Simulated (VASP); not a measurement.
# KV2 in VASP: single point with slater exchange, lda correlation

Aim: the single point of KV2 with slater exchange, lda correlation.

Everything below comes from runs of VASP 6.6.1. Logs are shortened: lines on timing, memory, paths and dates and some standing lists are left out, and cuts for length are marked.

## 1. The cell of the first run

The typed cell holds 12 atoms: a = 5.750 Å, b = 5.750 Å, c = 9.387 Å, α = 90.00°, β = 90.00°, γ = 60.00°.

## 2. Single point, slater exchange, lda correlation

Input file POSCAR:

```
KV2
1.0
    2.8751530000      4.9799110000      0.0000000000
   -2.8751530000      4.9799110000      0.0000000000
    0.0000000000      0.0000000000      9.3871210000
V K
8 4
Direct
    0.0000000000      0.0000000000      0.0000000000
    0.0000000000      0.0000000000      0.5000000000
    0.8330000000      0.8330000000      0.2500000000
    0.1670000000      0.6660000000      0.7500000000
    0.3340000000      0.8330000000      0.2500000000
    0.1670000000      0.1670000000      0.7500000000
    0.8330000000      0.3340000000      0.2500000000
    0.6660000000      0.1670000000      0.7500000000
    0.3333000000      0.3334000000      0.0630000000
    0.6666000000      0.6667000000      0.5630000000
    0.3333000000      0.3334000000      0.4370000000
    0.6667000000      0.6667000000      0.9370000000
```

Input file INCAR.step1:

```
ALGO = Normal ; EDIFF = 1E-6
ENCUT = 400 ; GGA = LIBXC
GGA_COMPAT = F ; ISIF = 2
ISMEAR = -1 ; KPAR = 4
LASPH = T ; LCHARG = T
LIBXC1 = LDA_X ; LIBXC2 = LDA_C_PW
LMAXMIX = 4 ; LORBIT = 11
LREAL = F ; LWAVE = F
NBANDS = 82 ; NEDOS = 2001
NELM = 120 ; PREC = Accurate
SIGMA = 0.0984
```

Input file KPOINTS.step1:

```
k-points
0
Gamma
  7 7 4
```

Input file INCAR.step2:

```
ALGO = Normal ; EDIFF = 1E-6
ENCUT = 400 ; GGA = LIBXC
GGA_COMPAT = F ; ICHARG = 11
ISIF = 2 ; ISMEAR = -5
KPAR = 4 ; LASPH = T
LCHARG = F ; LIBXC1 = LDA_X
LIBXC2 = LDA_C_PW ; LMAXMIX = 4
LORBIT = 11 ; LREAL = F
LWAVE = F ; NEDOS = 2001
NELM = 120 ; PREC = Accurate
SIGMA = 0.0984
```

Input file KPOINTS.step2:

```
k-points
0
Gamma
  11 11 6
```

Potentials or basis: VASP PAW PBE potentials, release 64 (V_sv, K_sv).

Started as:

```sh
$ cat potpaw_PBE.64/V_sv/POTCAR potpaw_PBE.64/K_sv/POTCAR > POTCAR
$ cp INCAR.step1 INCAR
$ cp KPOINTS.step1 KPOINTS
$ mpirun -np 4 vasp_std > vasp.out
$ cp INCAR.step2 INCAR
$ cp KPOINTS.step2 KPOINTS
$ mpirun -np 4 vasp_std > vasp.out
```

OUTCAR:

```text
EDIFF = 1E-6
   ENCUT = 400
   GGA = LIBXC
   ICHARG = 11
   ISIF = 2
   ISMEAR = -5
   LASPH = T
   LORBIT = 11
   LREAL = F
   NELM = 120
   PREC = Accurate

 ion  position               nearest neighbor table
   1  0.000  0.000  0.000-   3 2.88   6 2.88   5 2.88   4 2.88   7 2.88   8 2.88
   2  0.000  0.000  0.500-   3 2.88   6 2.88   5 2.88   4 2.88   7 2.88   8 2.88
   3  0.833  0.833  0.250-   5 2.87   7 2.87   1 2.88   2 2.88   5 2.88   7 2.88
   4  0.167  0.666  0.750-   6 2.87   8 2.87   1 2.88   2 2.88   6 2.88   8 2.88
   5  0.334  0.833  0.250-   3 2.87   7 2.87   1 2.88   2 2.88   3 2.88   7 2.88
   6  0.167  0.167  0.750-   4 2.87   8 2.87   1 2.88   2 2.88   4 2.88   8 2.88
   7  0.833  0.334  0.250-   3 2.87   5 2.87   1 2.88   2 2.88   3 2.88   5 2.88
   8  0.666  0.167  0.750-   6 2.87   4 2.87   1 2.88   2 2.88   6 2.88   4 2.88
   9  0.333  0.333  0.063-  11 3.51  12 3.52  12 3.52  12 3.52
  10  0.667  0.667  0.563-  12 3.51  11 3.52  11 3.52  11 3.52
  11  0.333  0.333  0.437-   9 3.51  10 3.52  10 3.52  10 3.52
  12  0.667  0.667  0.937-  10 3.51   9 3.52   9 3.52   9 3.52

  LATTYP: Found a hexagonal cell.
 ALAT       =     5.7503059346
 C/A-ratio  =     1.6324559261

  Lattice vectors:

 A1 = (   2.8751530000,  -4.9799110000,   0.0000000000)
 A2 = (   2.8751530000,   4.9799110000,   0.0000000000)
 A3 = (   0.0000000000,   0.0000000000,   9.3871210000)

Analysis of symmetry for initial positions (statically):
=====================================================================
 Subroutine PRICEL returns:
 Original cell was already a primitive cell.

 Routine SETGRP: Setting up the symmetry group for a
 hexagonal supercell.

 Subroutine GETGRP returns: Found  2 space group operations
 (whereof  1 operations were pure point group operations)
 out of a pool of 24 trial point group operations.

The static configuration has the point symmetry C_1 .
 The point group associated with its full space group is C_2 .

Analysis of symmetry for dynamics (positions and initial velocities):
=====================================================================
 Subroutine PRICEL returns:
 Original cell was already a primitive cell.

 Routine SETGRP: Setting up the symmetry group for a
 hexagonal supercell.

 Subroutine GETGRP returns: Found  2 space group operations
 (whereof  1 operations were pure point group operations)
 out of a pool of 24 trial point group operations.
[... 149 lines left out ...]
   GGA     = LIBXC    functional components
   LHFCALC =     F    Hartree Fock is set to
   AEXX    =    0.0000 exact exchange contribution
   IVDW    =     0    specifies the selected vdW correction
   LEPSILON=     F    determine dielectric tensor
   LRPA    =     F    only Hartree local field effects (RPA)
 non-spin polarized calculation
 Fermi weights with tetrahedron method with Bloechl corrections
  energy-cutoff  :      400.00
  volume of cell :      268.81
 maximum number of plane-waves:      4914
 NGX is ok and might be reduce to    40

 number of electron     139.9999966 magnetization

 Free energy of the ion-electron system (eV)
  ---------------------------------------------------
  ext. energy  EPLUGINS =         0.00000000
  ---------------------------------------------------
  free energy    TOTEN  =       -64.66036395 eV

  energy without entropy =      -64.66036395  energy(sigma->0) =      -64.66036395

 E-fermi :   3.9568     XC(G=0): -10.2889

 val. band max:        3.9695461692   @ k =   0.2727   0.0909   0.0000
 cond. band min:       3.9411140573   @ k =   0.4545  -0.4545   0.3333
 fundamental gap:     -0.0284321119
 Fermi energy:         3.9568263370

 k-point     1 :       0.0000    0.0000    0.0000
  band No.  band energies     occupation
      1     -59.4672      2.00000
      2     -59.4506      2.00000
      3     -59.4373      2.00000
      4     -59.4204      2.00000
      5     -59.4115      2.00000
      6     -59.4114      2.00000
[... 2029 lines left out ...]
     81       4.3893      0.00000
     82       4.5149      0.00000

 [... further k-points ...]

 [bands above 82 left out]

------------------------ aborting loop because EDIFF is reached ----------------------------------------

  FORCE on cell =-STRESS in cart. coord.  units (eV):
  Direction    XX          YY          ZZ          XY          YZ          ZX
  --------------------------------------------------------------------------------------
  -------------------------------------------------------------------------------------
  Total      -14.3887618    -14.3882757    -16.0553590      0.0004207     -0.0069082     -0.0039884
  in kB      -85.7608454    -85.7579477    -95.6942077      0.0025072     -0.0411746     -0.0237719
  external PRESSURE =     -89.0710003 kB  Pullay stress =       0.0000000 kB

 VOLUME and BASIS-vectors are now :
 -----------------------------------------------------------------------------
  energy-cutoff  :      400.00
  volume of cell :      268.81
      direct lattice vectors                 reciprocal lattice vectors
     2.875153000  4.979911000  0.000000000     0.173903789  0.100403401  0.000000000
    -2.875153000  4.979911000  0.000000000    -0.173903789  0.100403401  0.000000000
     0.000000000  0.000000000  9.387121000     0.000000000  0.000000000  0.106528935

 POSITION                                       TOTAL-FORCE (eV/Angst)
 -----------------------------------------------------------------------------------
      0.00000      0.00000      0.00000        -0.000252      0.000376      0.000481
      0.00000      0.00000      4.69356        -0.000452      0.000030     -0.000481
      0.00000      8.29653      2.34678        -0.000942      1.655274      0.000085
     -1.43470      4.14827      7.04034        -1.432933      0.827304      0.000000
     -1.43470      5.81156      2.34678        -1.433980     -0.826822     -0.000085
      0.00000      1.66329      7.04034        -0.000601     -1.655195      0.000019
      1.43470      5.81156      2.34678         1.434055     -0.827952      0.000000
      1.43470      4.14827      7.04034         1.433140      0.828118     -0.000019
     -0.00029      3.32011      0.59139         0.000713     -0.000443     -0.067123
     -0.00029      6.63972      5.28495         0.000543      0.000349     -0.067294
     -0.00029      3.32011      4.10217         0.000740     -0.000396      0.067123
      0.00000      6.64021      8.79573        -0.000031     -0.000645      0.067294
 -----------------------------------------------------------------------------------
    total drift:                                0.000452     -0.000261     -0.000000

  FREE ENERGIE OF THE ION-ELECTRON SYSTEM (eV)
  ---------------------------------------------------
  free  energy   TOTEN  =       -64.6603639512 eV

  energy  without entropy=      -64.6603639512  energy(sigma->0) =      -64.66036395

 total charge

# of ion       s       p       d       tot
------------------------------------------
    1        2.321   6.079   2.986  11.386
    2        2.321   6.079   2.986  11.386
    3        2.325   6.072   2.988  11.385
    4        2.325   6.072   2.988  11.385
    5        2.325   6.072   2.988  11.385
    6        2.325   6.072   2.989  11.385
    7        2.325   6.072   2.989  11.386
    8        2.325   6.072   2.989  11.385
    9        1.997   5.502   0.069   7.568
   10        1.997   5.502   0.069   7.568
   11        1.997   5.502   0.069   7.568
   12        1.997   5.502   0.069   7.568
--------------------------------------------------
tot         26.580  70.598  24.177 121.355
```

OUTCAR.step1:

```text
EDIFF = 1E-6
   ENCUT = 400
   GGA = LIBXC
   ISIF = 2
   ISMEAR = -1
   LASPH = T
   LORBIT = 11
   LREAL = F
   NELM = 120
[... 2312 lines left out ...]

 total charge

# of ion       s       p       d       tot
------------------------------------------
    1        2.321   6.081   2.973  11.375
    2        2.321   6.081   2.973  11.375
    3        2.326   6.072   2.987  11.385
    4        2.326   6.072   2.987  11.385
    5        2.326   6.072   2.987  11.385
    6        2.326   6.072   2.987  11.385
    7        2.326   6.072   2.987  11.385
    8        2.326   6.072   2.987  11.385
    9        1.997   5.503   0.070   7.569
   10        1.997   5.503   0.070   7.569
   11        1.997   5.503   0.070   7.569
   12        1.997   5.503   0.070   7.569
--------------------------------------------------
tot         26.582  70.608  24.148 121.338
```

OSZICAR.step1:

```text
N       E                     dE             d eps       ncg     rms          rms(c)
DAV:   1     0.165104916374E+04    0.16510E+04   -0.70959E+04 10776   0.146E+03
DAV:   2     0.372431161806E+02   -0.16138E+04   -0.15930E+04 10284   0.529E+02
DAV:   3    -0.682788722089E+02   -0.10552E+03   -0.10097E+03 14480   0.124E+02
DAV:   4    -0.760846363268E+02   -0.78058E+01   -0.72204E+01 13624   0.238E+01
[... 10 lines left out ...]
DAV:  15    -0.651134242822E+02    0.14830E-02   -0.10956E-02 13416   0.441E-01    0.169E-01
DAV:  16    -0.651133134239E+02    0.11086E-03   -0.99088E-04 14352   0.146E-01    0.394E-02
DAV:  17    -0.651133055576E+02    0.78662E-05   -0.90992E-05 13912   0.431E-02    0.958E-03
DAV:  18    -0.651133058806E+02   -0.32298E-06   -0.10373E-05  9608   0.112E-02    0.359E-03
DAV:  19    -0.651133062399E+02   -0.35931E-06   -0.39302E-06  6720   0.421E-03
   1 F= -.65113306E+02 E0= -.64656516E+02  d E =-.913580E+00
```

Wall time 12 min (4 MPI ranks of Intel Xeon 6975P-C (Granite Rapids), shared host); peak memory 1.8 GiB.

What came out:

- Valence electrons inside the program's atomic spheres: V 11.39, 11.38 (each value once); K 7.57

Levels at points of the mesh, in eV from the Fermi level:
```csv
k point,band 67,band 68,band 69,band 70,band 71,band 72,band 73,band 74
"(0.00, 0.00, 0.00)",-0.09,0.00,0.00,0.01,0.01,0.16,0.32,0.32
"(0.00, 0.00, 0.50)",-0.40,-0.40,0.51,0.51,0.56,0.56,0.65,0.65
```

Caveat: the PAW data sets were made with another functional, which shifts forces and pressure a little.
